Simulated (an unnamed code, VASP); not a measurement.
Rb: VASP beside the unnamed code

```
Rb
1.0
    -2.68596    2.68596    2.68596
     2.68596   -2.68596    2.68596
     2.68596    2.68596   -2.68596
Rb
1
Direct
  0.00000 0.00000 0.00000
```

Alike in both runs: task single point; functional LDA; k mesh 7 × 7 × 7; occupations fermi-dirac, width 0.1 eV; no spin polarisation.

```csv
,VASP,unnamed code
version,VASP 6.6.1,unnamed code
potentials or method,"VASP PAW LDA potentials, release 64 (Rb_sv), cutoff 520 eV","plane waves (420 eV) with PAW, scalar-relativistic"
valence electrons in the cell,9,9
```

```csv
,VASP,unnamed code,unnamed code less VASP
pressure (GPa),0.0,0.0,0.00
```

LDA's correlation is that of Perdew and Zunger in VASP and of Perdew and Wang (1992) in the unnamed code.

Run times:

|  | VASP | unnamed code |
| --- | --- | --- |
| wall time | not given | 0.76 s |
| run on | 1 core | 2 threads |
| processor | Intel Xeon 6975P-C | Arm Neoverse V2 |
| launch command | `mpirun -np 1 vasp_std > vasp.out` | `dft run input.yaml --threads 2 --pin off --max-ram 5120MiB --backend cpu --events-out ev --progress --plain --runs-dir out` |

Each time is that of a single run on a shared host, so it is rough. A time includes anything else that the run computed. The unnamed code was a development build. These times show the scale of the cost.
